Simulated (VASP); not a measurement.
Cu2O: single point with r2SCAN+rVV10

Crystal: Cu2O.

```
Cu O
1.0
     4.20243    0.00000    0.00000
     0.00000    4.20243    0.00000
     0.00000    0.00000    4.20243
Cu O
4 2
Direct
  0.75000 0.25000 0.75000
  0.75000 0.75000 0.25000
  0.25000 0.75000 0.75000
  0.25000 0.25000 0.25000
  0.50000 0.50000 0.50000
  0.00000 0.00000 0.00000
```

```
Program                : VASP 6.6.1
Task                   : single point
Functional             : r2SCAN
Dispersion             : rVV10
Potentials or basis    : VASP PAW PBE potentials, release 64 (Cu, O)
Cutoff                 : 660 eV
k mesh                 : 6 × 6 × 6
Occupations            : fermi-dirac, width 0.05 eV
Spin                   : no spin polarisation
Dipole correction      : no
Further INCAR settings : ALGO = Normal; EDIFF = 1e-06; NBANDS = 37
```

* Pressure: 3.8 GPa
* Band gap on the k mesh: 0.85 eV

Levels at points of the mesh, in eV from the valence-band top:
| k point | band 24 | band 25 | band 26 | band 27 | band 28 | band 29 | band 30 | band 31 | band 32 | band 33 |
| --- | --- | --- | --- | --- | --- | --- | --- | --- | --- | --- |
| (0.00, 0.00, 0.00) | -1.75 | -1.75 | 0.00 | 0.00 | 0.00 | 0.85 | 1.33 | 1.33 | 8.70 | 8.70 |
| (0.50, 0.00, 0.00) | -1.87 | -1.35 | -1.35 | -0.41 | -0.41 | 2.61 | 2.61 | 4.49 | 4.49 | 8.11 |
| (0.50, 0.50, 0.00) | -1.65 | -1.37 | -1.37 | -0.70 | -0.70 | 2.20 | 2.20 | 4.23 | 4.23 | 7.34 |
| (0.50, 0.50, 0.50) | -1.80 | -0.97 | -0.63 | -0.63 | -0.63 | 2.65 | 2.65 | 2.65 | 5.40 | 5.40 |

It took 7.9 min on 1 thread of AMD EPYC 7R13, on a shared host, peak memory 0.42 GiB.

Caveat: the cell stands under pressure; the PAW data sets were made with another functional, which shifts forces and pressure a little. A k mesh can miss the band edges.
